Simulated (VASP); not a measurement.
# NdAg3Sb2 (P4/mmm) in VASP: single point with PBE

Aim: the single point of NdAg3Sb2 with PBE.

Program: VASP 6.6.1. These are calculated values, not measurements. Logs are shortened: lines on timing, memory, paths and dates and some standing lists are left out, and cuts for length are marked.

**1. The cell of the first run**

It takes space group P4/mmm (No. 123, tetragonal). Conventional cell: a = 3.611 Å, b = 3.611 Å, c = 10.796 Å, α = 90.00°, β = 90.00°, γ = 90.00°. Within 4.3 Å of Nd (site symmetry 4/mmm) lie 8 Ag at 3.23 Å and 2 Sb at 3.61 Å and 4 Nd at 3.61 Å. Ag (site symmetry 4mm) has 4 Sb at 3.03 Å and 4 Nd at 3.23 Å and 6 Ag at 3.41 to 3.97 Å within 4.0 Å. Within 4.1 Å of Ag (site symmetry 4/mmm) lie 8 Sb at 3.12 Å and 6 Ag at 3.41 to 3.61 Å. Within 4.0 Å of Sb (site symmetry 4mm) lie 8 Ag at 3.03 to 3.12 Å and 5 Sb at 3.58 to 3.61 Å and 1 Nd at 3.61 Å.

The cell was generated, and may not be a known phase.

**2. Single point, PBE**

Input file INCAR:

```
PREC = Accurate ; ENCUT = 690
EDIFF = 1E-6 ; ISMEAR = 0
SIGMA = 0.1 ; LREAL = F
LASPH = T ; NELM = 300
ALGO = All ; ISIF = 2
LWAVE = F ; LCHARG = T
GGA = PE ; LVHAR = T
NBANDS = 38 ; GGA_COMPAT = F
LMAXMIX = 6 ; ISEARCH = 1
KPAR = 4
```

Input file KPOINTS:

```
regular mesh
0
Gamma
  6 6 2
```

Input file POSCAR:

```
NdAg3Sb2
1.0
    3.6110300200      0.0000000000      0.0000000000
    0.0000000000      3.6110300200      0.0000000000
    0.0000000000      0.0000000000     10.7959262000
Nd Ag Sb
1 3 2
Direct
    0.0000000000      0.0000000000      0.0000000000
    0.5000000000      0.5000000000      0.1837450000
    0.5000000000      0.5000000000      0.5000000000
    0.5000000000      0.5000000000      0.8162550000
    0.0000000000      0.0000000000      0.3342649900
    0.0000000000      0.0000000000      0.6657350100
```

Potentials or basis: VASP PAW PBE potentials, release 64 (Nd, Ag, Sb).

Run with:

```
$ cat potpaw_PBE.64/Nd/POTCAR potpaw_PBE.64/Ag/POTCAR potpaw_PBE.64/Sb/POTCAR > POTCAR
$ mpirun -np 4 vasp_std > vasp.out
```

OUTCAR:

```text
PREC = Accurate
   ENCUT = 690
   EDIFF = 1E-6
   ISMEAR = 0
   LREAL = F
   LASPH = T
   NELM = 300
   ISIF = 2
   GGA = PE

 ion  position               nearest neighbor table
   1  0.000  0.000  0.000-   2 3.23   4 3.23   2 3.23   4 3.23   2 3.23   4 3.23   2 3.23   4 3.23
                             5 3.61   6 3.61
   2  0.500  0.500  0.184-   5 3.03   5 3.03   5 3.03   5 3.03   1 3.23   1 3.23   1 3.23   1 3.23
                             3 3.41
   3  0.500  0.500  0.500-   5 3.12   6 3.12   5 3.12   6 3.12   5 3.12   6 3.12   5 3.12   6 3.12
                             2 3.41   4 3.41
   4  0.500  0.500  0.816-   6 3.03   6 3.03   6 3.03   6 3.03   1 3.23   1 3.23   1 3.23   1 3.23
                             3 3.41
   5  0.000  0.000  0.334-   2 3.03   2 3.03   2 3.03   2 3.03   3 3.12   3 3.12   3 3.12   3 3.12
                             6 3.58   1 3.61
   6  0.000  0.000  0.666-   4 3.03   4 3.03   4 3.03   4 3.03   3 3.12   3 3.12   3 3.12   3 3.12
                             5 3.58   1 3.61

  LATTYP: Found a simple tetragonal cell.
 ALAT       =     3.6110300200
 C/A-ratio  =     2.9897082384

  Lattice vectors:

 A1 = (   3.6110300200,   0.0000000000,   0.0000000000)
 A2 = (   0.0000000000,   3.6110300200,   0.0000000000)
 A3 = (   0.0000000000,   0.0000000000,  10.7959262000)

Analysis of symmetry for initial positions (statically):
=====================================================================
 Subroutine PRICEL returns:
 Original cell was already a primitive cell.

 Routine SETGRP: Setting up the symmetry group for a
 simple tetragonal supercell.

 Subroutine GETGRP returns: Found 16 space group operations
 (whereof 16 operations were pure point group operations)
 out of a pool of 16 trial point group operations.

The static configuration has the point symmetry D_4h.

Analysis of symmetry for dynamics (positions and initial velocities):
=====================================================================
 Subroutine PRICEL returns:
 Original cell was already a primitive cell.

 Routine SETGRP: Setting up the symmetry group for a
 simple tetragonal supercell.

 Subroutine GETGRP returns: Found 16 space group operations
 (whereof 16 operations were pure point group operations)
 out of a pool of 16 trial point group operations.

The dynamic configuration has the point symmetry D_4h.

 Subroutine INISYM returns: Found 16 space group operations
 (whereof 16 operations are pure point group operations),
 and found     1 'primitive' translations

----------------------------------------------------------------------------------------

                                     Primitive cell

  volume of cell :     140.7739

  direct lattice vectors                    reciprocal lattice vectors
     3.611030020  0.000000000  0.000000000     0.276929296  0.000000000  0.000000000
     0.000000000  3.611030020  0.000000000     0.000000000  0.276929296  0.000000000
     0.000000000  0.000000000 10.795926200     0.000000000  0.000000000  0.092627532

  length of vectors
     3.611030020  3.611030020 10.795926200     0.276929296  0.276929296  0.092627532

  position of ions in fractional coordinates (direct lattice)
     0.000000000  0.000000000  0.000000000
     0.500000000  0.500000000  0.183745000
     0.500000000  0.500000000  0.500000000
     0.500000000  0.500000000  0.816255000
     0.000000000  0.000000000  0.334264990
     0.000000000  0.000000000  0.665735010

  ion indices of the primitive-cell ions
   primitive index   ion index
                 1           1
                 2           2
                 3           3
                 4           4
                 5           5
                 6           6

----------------------------------------------------------------------------------------

 KPOINTS: regular mesh

Automatic generation of k-mesh.
 Grid dimensions read from file:
 generate k-points for:    6    6    2

 Generating k-lattice:

  Cartesian coordinates                     Fractional coordinates (reciprocal lattice)
     0.046154883  0.000000000  0.000000000     0.166666667  0.000000000  0.000000000
     0.000000000  0.046154883  0.000000000     0.000000000  0.166666667  0.000000000
     0.000000000  0.000000000  0.046313766     0.000000000  0.000000000  0.500000000

  Length of vectors
     0.046154883  0.046154883  0.046313766

  Shift w.r.t. Gamma in fractional coordinates (k-lattice)
     0.000000000  0.000000000  0.000000000

 Subroutine IBZKPT returns following result:
 ===========================================

 Found     20 irreducible k-points:

 Following reciprocal coordinates:
            Coordinates               Weight
  0.000000  0.000000  0.000000      1.000000
  0.166667  0.000000  0.000000      4.000000
  0.333333  0.000000  0.000000      4.000000
  0.500000  0.000000  0.000000      2.000000
  0.166667  0.166667  0.000000      4.000000
  0.333333  0.166667  0.000000      8.000000
[... 12 lines left out ...]
  0.500000  0.333333  0.500000      4.000000
  0.500000  0.500000  0.500000      1.000000
   k-points           NKPTS =     20   k-points in BZ     NKDIM =     20   number of bands    NBANDS=     38
   number of dos      NEDOS =    301   number of ions     NIONS =      6
   total plane-waves  NPLWV =  98304
   dimension x,y,z NGX =    32 NGY =   32 NGZ =   96
   dimension x,y,z NGXF=    64 NGYF=   64 NGZF=  192
   ions per type =               1   3   2
   NGX,Y,Z   is equivalent  to a cutoff of  14.73, 14.73, 14.78 a.u.
   NGXF,Y,Z  is equivalent  to a cutoff of  29.46, 29.46, 29.57 a.u.
 SYSTEM =  unknown system
   PREC   = accura    normal or accurate (medium, high low for compatibility)
   ISTART =      0    job   : 0-new  1-cont  2-samecut
   ICHARG =      2    charge: 1-file 2-atom 10-const
   ISPIN  =      1    spin polarized calculation?
   LNONCOLLINEAR =      F non collinear calculations
   LSORBIT =      F    spin-orbit coupling
   LASPH  =      T    aspherical Exc in radial PAW
   ENCUT  =  690.0 eV  50.71 Ry    7.12 a.u.   7.73  7.73 23.12*2*pi/ulx,y,z
   NELM   =    300;   NELMIN=  2; NELMDL= -5     # of ELM steps
   EDIFF  = 0.1E-05   stopping-criterion for ELM
   LREAL  =      F    real-space projection
   EDIFFG = 0.1E-04   stopping-criterion for IOM
   NSW    =      0    number of steps for IOM
   IBRION =     -1    ionic relax: 0-MD 1-quasi-New 2-CG
   NFREE  =      0    steps in history (QN), initial steepest desc. (CG)
   ISIF   =      2    stress and relaxation
   ISYM   =      2    0-nonsym 1-usesym 2-fastsym
   POTIM  = 0.5000    time-step for ionic-motion
   TEBEG  =    0.0;   TEEND  =   0.0 temperature during run
   PSTRESS=    0.0 pullay stress
   NELECT =      57.0000    total number of electrons
   NUPDOWN=      -1.0000    fix difference up-down
   EMIN   =  10.00;   EMAX   =-10.00  energy-range for DOS
   EFERMI =   0.00;   METHOD = LEGACY
   ISMEAR =     0;   SIGMA  =   0.10  broadening in eV -4-tet -1-fermi 0-gaus
   EFERMI_NEDOS =   21; number of points for ismear=-14 and -15
   IALGO  =     58    algorithm
   IMIX   =      4    mixing-type and parameters
     AMIX     =   0.40;   BMIX     =  1.00
     AMIX_MAG =   1.60;   BMIX_MAG =  1.00
  volume/ion in A,a.u.               =      23.46       158.33
  Fermi-wavevector in a.u.,A,eV,Ry     =   1.211135  2.288713 19.957666  1.466847
  Thomas-Fermi vector in A             =   2.346660
   LORBIT       =      0    0 simple, 1 ext, 2 COOP (PROOUT), +10 PAW based schemes
   GGA     = PE    functional components
   LHFCALC =     F    Hartree Fock is set to
   AEXX    =    0.0000 exact exchange contribution
   IVDW    =     0    specifies the selected vdW correction
   LEPSILON=     F    determine dielectric tensor
   LRPA    =     F    only Hartree local field effects (RPA)
 non-spin polarized calculation
 Gauss-broadening in eV      SIGMA  =   0.10
  energy-cutoff  :      690.00
  volume of cell :      140.77
 maximum number of plane-waves:      5836
 NGX is ok and might be reduce to    32

 number of electron      57.0000002 magnetization

 Free energy of the ion-electron system (eV)
  ---------------------------------------------------
  ext. energy  EPLUGINS =         0.00000000
  ---------------------------------------------------
  free energy    TOTEN  =       -21.18688223 eV

  energy without entropy =      -21.04501297  energy(sigma->0) =      -21.11594760

 E-fermi :   7.4969     XC(G=0): -10.8388

 val. band max:        7.4906736477   @ k =   0.1667   0.0000   0.5000
 cond. band min:       7.5036527206   @ k =   0.3333   0.0000   0.0000
 fundamental gap:      0.0129790729
 Fermi energy:         7.4968782504

 k-point     1 :       0.0000    0.0000    0.0000
  band No.  band energies     occupation
      1     -29.6776      2.00000
      2     -11.0098      2.00000
      3     -10.6769      2.00000
      4     -10.6769      2.00000
      5      -3.7584      2.00000
      6      -2.9494      2.00000
[... 30 lines left out ...]
     37       9.2205      0.00000
     38      10.1654      0.00000

 k-point     2 :       0.1667    0.0000    0.0000
  band No.  band energies     occupation
      1     -29.6644      2.00000
      2     -10.9850      2.00000
      3     -10.8610      2.00000
      4     -10.6603      2.00000
      5      -3.4881      2.00000
      6      -2.7315      2.00000
[... 30 lines left out ...]
     37       9.4996      0.00000
     38       9.5453      0.00000

 k-point     3 :       0.3333    0.0000    0.0000
  band No.  band energies     occupation
      1     -29.6379      2.00000
      2     -11.2076      2.00000
      3     -10.9350      2.00000
      4     -10.6269      2.00000
      5      -2.7866      2.00000
      6      -2.1918      2.00000
[... 30 lines left out ...]
     37       9.4677      0.00000
     38       9.9411      0.00000

 k-point     4 :       0.5000    0.0000    0.0000
  band No.  band energies     occupation
      1     -29.6245      2.00000
      2     -11.3715      2.00000
      3     -10.9097      2.00000
      4     -10.6100      2.00000
      5      -2.2674      2.00000
      6      -1.8320      2.00000
[... 30 lines left out ...]
     37      10.2510      0.00000
     38      10.2679      0.00000
[... 539 lines left out ...]
      4     -10.8714      2.00000
      5      -1.9679      2.00000
      6      -1.4417      2.00000
[... 30 lines left out ...]
     37       8.5839      0.00000
     38       9.8292      0.00000

 k-point    19 :       0.5000    0.3333    0.5000
  band No.  band energies     occupation
      1     -29.5860      2.00000
      2     -11.2947      2.00000
      3     -11.1125      2.00000
      4     -10.8499      2.00000
      5      -1.5921      2.00000
      6      -1.0495      2.00000
[... 30 lines left out ...]
     37       8.5850      0.00000
     38       9.2695      0.00000

 k-point    20 :       0.5000    0.5000    0.5000
  band No.  band energies     occupation
      1     -29.5731      2.00000
      2     -11.2687      2.00000
      3     -11.2687      2.00000
      4     -10.8296      2.00000
      5      -1.3043      2.00000
      6      -0.6311      2.00000
[... 30 lines left out ...]
     37       7.9614      0.00000
     38       8.3465      0.00000

------------------------ aborting loop because EDIFF is reached ----------------------------------------

  FORCE on cell =-STRESS in cart. coord.  units (eV):
  Direction    XX          YY          ZZ          XY          YZ          ZX
  --------------------------------------------------------------------------------------
  -------------------------------------------------------------------------------------
  Total        0.2787373      0.2787373     -0.9066464      0.0000000      0.0000000     -0.0000000
  in kB        3.1723683      3.1723683    -10.3187338      0.0000000      0.0000000     -0.0000000
  external PRESSURE =      -1.3246657 kB  Pullay stress =       0.0000000 kB

 VOLUME and BASIS-vectors are now :
 -----------------------------------------------------------------------------
  energy-cutoff  :      690.00
  volume of cell :      140.77
      direct lattice vectors                 reciprocal lattice vectors
     3.611030020  0.000000000  0.000000000     0.276929296  0.000000000  0.000000000
     0.000000000  3.611030020  0.000000000     0.000000000  0.276929296  0.000000000
     0.000000000  0.000000000 10.795926200     0.000000000  0.000000000  0.092627532

 POSITION                                       TOTAL-FORCE (eV/Angst)
 -----------------------------------------------------------------------------------
      0.00000      0.00000      0.00000         0.000000      0.000000      0.000000
      1.80552      1.80552      1.98370         0.000000      0.000000     -0.038436
      1.80552      1.80552      5.39796         0.000000      0.000000      0.000000
      1.80552      1.80552      8.81223         0.000000      0.000000      0.038436
      0.00000      0.00000      3.60870         0.000000      0.000000     -0.167635
      0.00000      0.00000      7.18723        -0.000000     -0.000000      0.167635
 -----------------------------------------------------------------------------------
    total drift:                                0.000000     -0.000000      0.000000

  FREE ENERGIE OF THE ION-ELECTRON SYSTEM (eV)
  ---------------------------------------------------
  free  energy   TOTEN  =       -21.1868822295 eV

  energy  without entropy=      -21.0450271353  energy(sigma->0) =      -21.11595468
```

It took 6 min on 4 MPI ranks of Intel Xeon Platinum 8259CL at 2.50GHz (Skylake/Cascade Lake), shared host; peak memory 0.55 GiB.

What came out:

- Free energy: -21.1869 eV
- Pressure: -0.1 GPa
- Largest force: 0.168 eV/Å
- Band gap on the k mesh: zero (an odd number of electrons rules out a gap without spin polarisation)

Forces on the atoms (eV/Å):
```
Nd   0.000  0.000  0.000
Ag   0.000  0.000 -0.038
Ag   0.000  0.000  0.000
Ag   0.000  0.000  0.038
Sb   0.000  0.000 -0.168
Sb   0.000  0.000  0.168
```

Stress tensor (GPa, compression positive):
```
 0.32  0.00  0.00
 0.00  0.32  0.00
 0.00  0.00 -1.03
```

Levels at points of the mesh, in eV from the Fermi level:
| k point | band 25 | band 26 | band 27 | band 28 | band 29 | band 30 | band 31 | band 32 |
| --- | --- | --- | --- | --- | --- | --- | --- | --- |
| (0.00, 0.00, 0.00) | -0.15 | -0.02 | 0.07 | 0.07 | 0.15 | 0.22 | 0.22 | 0.33 |
| (0.50, 0.00, 0.00) | -1.05 | -0.94 | -0.37 | -0.04 | 0.02 | 0.09 | 0.21 | 0.23 |
| (0.50, 0.50, 0.00) | -2.11 | -1.84 | -0.43 | -0.22 | 0.03 | 0.04 | 0.08 | 0.08 |
| (0.00, 0.00, 0.50) | -0.31 | -0.02 | 0.08 | 0.08 | 0.15 | 0.26 | 0.26 | 0.33 |
| (0.50, 0.00, 0.50) | -1.48 | -1.19 | -0.51 | -0.04 | 0.09 | 0.14 | 0.16 | 0.23 |
| (0.50, 0.50, 0.50) | -1.64 | -1.64 | -0.60 | -0.09 | -0.01 | 0.08 | 0.08 | 0.18 |

Caveat: spin-orbit coupling is left out, which moves the levels of the heavy elements; semilocal functionals describe open f shells poorly, which spoils levels, moments and volumes. Spin polarisation is off, so any magnetic state and its effect on volume and gap are missing.
